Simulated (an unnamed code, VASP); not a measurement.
Sr3HfBi in VASP and in the unnamed code

```
CELL_PARAMETERS angstrom
0.00000 4.09407 0.00000
-7.25758 2.04704 0.26997
-0.26997 2.04704 6.54968
ATOMIC_POSITIONS crystal
Sr 0.05886 0.93179 0.95048
Sr 0.20984 0.19387 0.38644
Sr 0.35569 0.45448 0.83414
Hf 0.54345 0.62459 0.28851
Bi 0.83216 0.79526 0.54042
```

Alike in both runs: functional PBE; k mesh 4 × 4 × 4; occupations gaussian, width 0.1 eV; no spin polarisation.

The unnamed code relaxed the structure, and its values are those at the end. VASP's run is a single point on that final structure, the one shown.

|  | VASP | unnamed code |
| --- | --- | --- |
| version | VASP 6.6.1 | unnamed code |
| potentials or method | VASP PAW PBE potentials, release 64 (Sr_sv, Hf_pv, Bi_d) | scalar-relativistic, plane waves, PAW |
| plane-wave cutoff (eV) | 500 | 420 |
| valence electrons in the cell | 55 | 71 |

|  | VASP | unnamed code | unnamed code less VASP |
| --- | --- | --- | --- |
| gap on the k mesh at the Fermi level (eV) | none | none | - |
| pressure (GPa) | 0.0 | 0.0 | +0.03 |
| rms of the force components (eV/Å) | 0.012 | 0.008 | -0.0034 |

A gap of «none» marks a metal or a gap that the smearing closes. VASP's potentials hold 55 valence electrons a cell and the unnamed code's 71, so a difference there can come from the potentials and not from the codes.

The k mesh is coarse, so the values compare programs but aren't converged. Neither program's run includes spin-orbit coupling.

Cost of the runs:

- unnamed code: 62 s of wall time on 4 threads of an Intel Xeon at 2.7 GHz, started by `dft run input.yaml --threads 4 --pin off --max-ram 8192MiB --backend cpu --events-out ev --progress --plain --runs-dir out`.

Each run was timed once on a shared host, so it is rough. The unnamed code's time covers its whole relaxation, of 10 steps. The unnamed code was a development build. These times show the scale of the cost.
